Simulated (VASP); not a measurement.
Write the native input for VASP 6.6.1 that does the following.

- Task: relaxation of cell and atoms
- Functional: PBE
- Potentials or basis: VASP PAW PBE potentials, release 64 (Ti_sv, Se)
- Cutoff: 600 eV
- k mesh: 4 × 4 × 4
- Occupations: gaussian, width 0.1 eV
- Spin: collinear spin
- Starting moments: [1.0, 1.0, -1.0, -1.0, 0.0] μB
- Dipole correction: no
- Further INCAR settings: ALGO = Normal; EDIFF = 1e-06; IBRION = 2; EDIFFG = -0.04; NSW = 90; ISIF = 3

The structure of Ti4Se lies in POSCAR:

```
Ti4Se
1.0
   -2.9933570500      2.9933570500      2.9933570500
    2.9933570500     -2.9933570500      2.9933570500
    2.9933570500      2.9933570500     -2.9933570500
Ti Se
4 1
Direct
    0.3495999900      0.3495999900      0.3495999900
    0.6504000100      0.0000000000      0.0000000000
    0.0000000000      0.0000000000      0.6504000100
    0.0000000000      0.6504000100      0.0000000000
    0.0000000000      0.0000000000      0.0000000000
```

The cell was generated, and may not be a known phase.

One way to write it, as run:

INCAR

```
SYSTEM = Ti4Se
PREC = Accurate
ENCUT = 600
EDIFF = 1E-6
ISMEAR = 0
SIGMA = 0.1
LREAL = .FALSE.
LASPH = .TRUE.
NELM = 150
ALGO = Normal
ISIF = 3
LWAVE = .FALSE.
LCHARG = .FALSE.
ISPIN = 2
MAGMOM = 1 1 -1 -1 0
LORBIT = 11
LMAXMIX = 4
GGA = PE
IBRION = 2
NSW = 90
EDIFFG = -0.04
```

KPOINTS

```
Automatic mesh
0
G
  4 4 4
  0 0 0
```

Potentials or basis: VASP PAW PBE potentials, release 64 (Ti_sv, Se).

Run with:

```sh
$ cat potpaw_PBE.64/Ti_sv/POTCAR potpaw_PBE.64/Se/POTCAR > POTCAR
$ mpirun -np 1 vasp_std > vasp.out
```

Results of the run:

```yaml
Relaxed_volume: 19.44 Å³/atom
Relaxed_cell: a = 5.017 Å, b = 5.017 Å, c = 5.017 Å, α = 109.25°, β = 109.58°, γ = 109.58°
Space_group_after_relaxing_to_0.1_Å: Im-3m (No. 229)
Energy_gained_by_relaxing: 3960.1 meV/atom
Ionic_steps: 20
Pressure_after_relaxing: 0.2 GPa
Largest_force_after_relaxing: 0.018 eV/Å
Band_gap_on_the_k_mesh: zero (filled and empty bands overlap)
Net_moment: 0.00 μB per cell
Valence_electrons_inside_the_program's_atomic_spheres: Ti 10.27; Se 4.13
```

Caveat: the k points lie up to 0.38 Å⁻¹ apart in the final cell, too coarse for converged energies and pressures of a metal.

Run time: 2.8 h on 1 thread of Intel Xeon 8259CL (shared host), peak memory 0.4 GiB.
